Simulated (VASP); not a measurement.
A run of VASP 6.6.1:

Contents of INCAR:

```
SYSTEM = GaAs
ALGO = Normal ; EDIFF = 1E-6
ENCUT = 500 ; GGA = CA
GGA_COMPAT = .False. ; ISIF = 2
ISMEAR = 0 ; LASPH = .True.
LCHARG = .False. ; LREAL = .False.
LWAVE = .False. ; NBANDS = 16
NELM = 120 ; PREC = Accurate
SIGMA = 0.02
```

File KPOINTS:

```
k-points
0
Gamma
  12 12 12
  0 0 0
```

Contents of POSCAR:

```
GaAs
1.0
    0.0000000000      2.8016867472      2.8016867472
    2.8016867472      0.0000000000      2.8016867472
    2.8016867472      2.8016867472      0.0000000000
Ga As
1 1
Direct
    0.0000000000      0.0000000000      0.0000000000
    0.7500000000      0.7500000000      0.7500000000
```

Potentials or basis: VASP PAW LDA potentials, release 64 (Ga_d, As).

Launch:

```console
$ cat potpaw_LDA.64/Ga_d/POTCAR potpaw_LDA.64/As/POTCAR > POTCAR
$ mpirun -np 1 vasp_std > vasp.out
```

Hardware: 1 thread of Intel(R) Xeon(R) Processor (Emerald Rapids), on a shared host.

Task: How long does it take, and how much memory?

Result: Run time: 77 s on 1 thread of Intel(R) Xeon(R) Processor (Emerald Rapids) (shared host), peak memory 0.18 GiB. Counts: scf iterations 12, k points 72.
